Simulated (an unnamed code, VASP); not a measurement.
LiCl: VASP beside the unnamed code

Contents of POSCAR:

```
LiCl
1.0
    3.8941840841      0.0584127613      0.0000000000
   -1.8965051069      3.3432559632      0.0000000000
    0.0000000000      0.0000000000      6.2244574211
Li Cl
2 2
Direct
    0.3312129375      0.6666822558     -0.0031476859
    0.6687870625      0.3333177442      0.4968523141
    0.3280244883      0.6669280722      0.3781476859
    0.6719755117      0.3330719278      0.8781476859
```

The input INCAR.step1:

```
SYSTEM = LiCl
ALGO = Normal
EDIFF = 1E-4
ENCUT = 520
GGA = PE
ISMEAR = 0
LASPH = .True.
LCHARG = .False.
LREAL = .False.
LWAVE = .True.
NBANDS = 18
NELM = 80
PREC = Accurate
SIGMA = 0.01
```

The input INCAR.step2:

```
SYSTEM = LiCl
ALGO = Normal
EDIFF = 1E-6
ENCUT = 520
ISIF = 2
ISMEAR = 0
ISTART = 1
LASPH = .True.
LCHARG = .False.
LMIXTAU = .True.
LREAL = .False.
LWAVE = .False.
METAGGA = R2SCAN
NBANDS = 18
NELM = 80
PREC = Accurate
SIGMA = 0.01
```

KPOINTS

```
k-points
0
Gamma
  12 12 4
  0 0 0
```

Input for the unnamed code:

```yaml
crystal:
  lattice:
    - [3.8941840841, 0.0584127613, 0.0]
    - [-1.8965051069, 3.3432559632, 0.0]
    - [0.0, 0.0, 6.2244574211]
  atoms:
    - { symbol: Li, position: [0.3312129375, 0.6666822558, -0.0031476859] }
    - { symbol: Li, position: [0.6687870625, 0.3333177442, 0.4968523141] }
    - { symbol: Cl, position: [0.3280244883, 0.6669280722, 0.3781476859] }
    - { symbol: Cl, position: [0.6719755117, 0.3330719278, 0.8781476859] }
kpoints:
  mp_grid: { grid: [12, 12, 4] }
  band_path:
    path:
      - [0.0, 0.0, 0.0]
      - [0.5, 0.0, 0.0]
      - [0.3333333333, 0.3333333333, 0.0]
      - [0.0, 0.0, 0.5]
      - [0.5, 0.0, 0.5]
      - [0.3333333333, 0.3333333333, 0.5]
    npoints: 1
hamiltonian:
  xc: r2scan
scf:
  occupations: { method: fixed }
  n_extra_bands: 5
output:
  forces: true
  stress: true
  eigenvalues: true
```

Change from the starting cell: shear_xy strain +3.0%.

Alike in both runs: task single point; functional r2SCAN; k mesh 12 × 12 × 4; no spin polarisation.

```csv
,VASP,unnamed code
version,VASP 6.6.1,unnamed code
potentials or method,"VASP PAW PBE potentials, release 64 (Li_sv, Cl)","plane waves, PAW"
plane-wave cutoff (eV),520,500
occupations,"gaussian, width 0.01 eV",fixed
valence electrons in the cell,20,20
```

VASP gave:

- gap on the k mesh at the Fermi level (eV): 6.74
- rms of the force components (eV/Å): 0.008

Q: Estimate the unnamed code's values.

A: gap on the k mesh at the Fermi level (eV): 6.68; rms of the force components (eV/Å): 0.001.

VASP's potentials were made for PBE, not for r2SCAN. Atom by atom the forces differ by 0.008 eV/Å (rms over components).

Noted on VASP's run: the cutoff is under 1.25 times that of the potentials, so the pressure is a little rough.

Cost of the runs:

- unnamed code: 20 s of wall time on 4 threads of an Arm Neoverse V1, started by `dft run input.yaml --threads 4 --pin off --max-ram 4608MiB --backend cpu --events-out ev --progress --plain --runs-dir out`.

Each time is that of a single run on a shared host, so it is rough. A run may also have computed things that aren't shown. The unnamed code was a development build. These times show the scale of the cost.
